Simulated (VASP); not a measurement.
**Mg3Sb2: single point with PBE**

Mg3Sb2:

```
Mg Sb
1.0
     4.50199    0.00000    0.00000
    -2.25099    3.89884    0.00000
     0.00000    0.00000    7.36157
Mg Sb
3 2
Direct
  0.33333 0.66667 0.63196
  0.66667 0.33333 0.36804
  0.00000 0.00000 0.00000
  0.33333 0.66667 0.22563
  0.66667 0.33333 0.77437
```

This cell differs from its parent crystal: biaxial strain in the a-b plane: -2.0 %.

```yaml
Program: VASP 6.6.1
Task: single point
Functional: PBE
Potentials_or_basis: VASP PAW PBE potentials, release 64 (Mg, Sb)
Cutoff: 600 eV
k_mesh: 12 × 12 × 6
Occupations: gaussian, width 0.01 eV
Spin: no spin polarisation
```

```yaml
Pressure: 1.5 GPa
Largest_force: 0.096 eV/Å
Band_gap_on_the_k_mesh: 0.27 eV (least direct gap 1.30 eV)
```

Forces in eV/Å, atoms in the order of the input:
```
Mg   0.000  0.000 -0.096
Mg   0.000  0.000  0.096
Mg   0.000  0.000  0.000
Sb   0.000  0.000 -0.037
Sb   0.000  0.000  0.037
```

Stress tensor (GPa, compression positive):
```
 2.31  0.00  0.00
 0.00  2.31  0.00
 0.00  0.00 -0.09
```

Levels at points of the mesh, in eV from the valence-band top:
```
           k point  band 5  band 6  band 7  band 8  band 9  band 10  band 11  band 12
(0.00, 0.00, 0.00)   -0.83   -0.17   -0.17    0.00    1.30     1.62     3.34     3.34
(0.50, 0.00, 0.00)   -3.16   -2.12   -2.08   -0.76    0.64     2.14     2.22     2.98
(0.00, 0.00, 0.50)   -0.53   -0.53   -0.49   -0.49    2.12     2.20     3.02     3.02
(0.50, 0.00, 0.50)   -1.66   -1.62   -1.49   -1.44    0.58     1.30     1.88     2.24
```

Run time: 2.7 min on 1 thread of Oxide Virtual Turin-like Processor, with other jobs on the host, peak memory 0.41 GiB.

Caveat: the cell differs from its parent crystal (biaxial strain in the a-b plane: -2.0 %); semilocal functionals underestimate gaps, and a narrow one can read as zero; spin-orbit coupling is left out, which moves the levels of the heavy elements. A k mesh can miss the band edges.
